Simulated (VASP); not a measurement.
**Be3Mo: single point with PBE**

Crystal: Be3Mo.

```
Be Mo
1.0
     4.37676    0.00000    0.00000
     0.00000    4.37676    0.00000
     0.00000    0.00000    4.37676
Be Mo
6 2
Direct
  0.00000 0.50000 0.25000
  0.00000 0.50000 0.75000
  0.25000 0.00000 0.50000
  0.75000 0.00000 0.50000
  0.50000 0.75000 0.00000
  0.50000 0.25000 0.00000
  0.00000 0.00000 0.00000
  0.50000 0.50000 0.50000
```

* Program: VASP 6.6.1
* Task: single point
* Functional: PBE
* Potentials or basis: VASP PAW PBE potentials, release 64 (Be, Mo_sv)
* Cutoff: 600 eV
* k mesh: 8 × 8 × 8
* Occupations: gaussian, width 0.1 eV
* Spin: no spin polarisation
* Dipole correction: no
* Further INCAR settings: ALGO = Normal; EDIFF = 1e-06; NBANDS = 30

```
Pressure               : 0.1 GPa
Band gap on the k mesh : zero (bands 20 and 21 overlap by 0.78 eV)
```

Levels at points of the mesh, in eV from the Fermi level:
| k point | band 18 | band 19 | band 20 | band 21 | band 22 | band 23 |
| --- | --- | --- | --- | --- | --- | --- |
| (0.00, 0.00, 0.00) | -1.92 | -1.92 | -0.72 | 0.11 | 0.11 | 0.11 |
| (0.50, 0.00, 0.00) | -1.36 | -1.35 | -1.35 | 0.31 | 0.31 | 2.68 |
| (0.50, 0.50, 0.00) | -0.92 | -0.92 | 0.61 | 0.78 | 0.85 | 0.85 |
| (0.50, 0.50, 0.50) | -0.90 | -0.90 | -0.90 | 1.09 | 1.09 | 1.09 |

It took 65 s on 1 thread of Intel Xeon 8481C, on a shared host, peak memory 0.26 GiB.
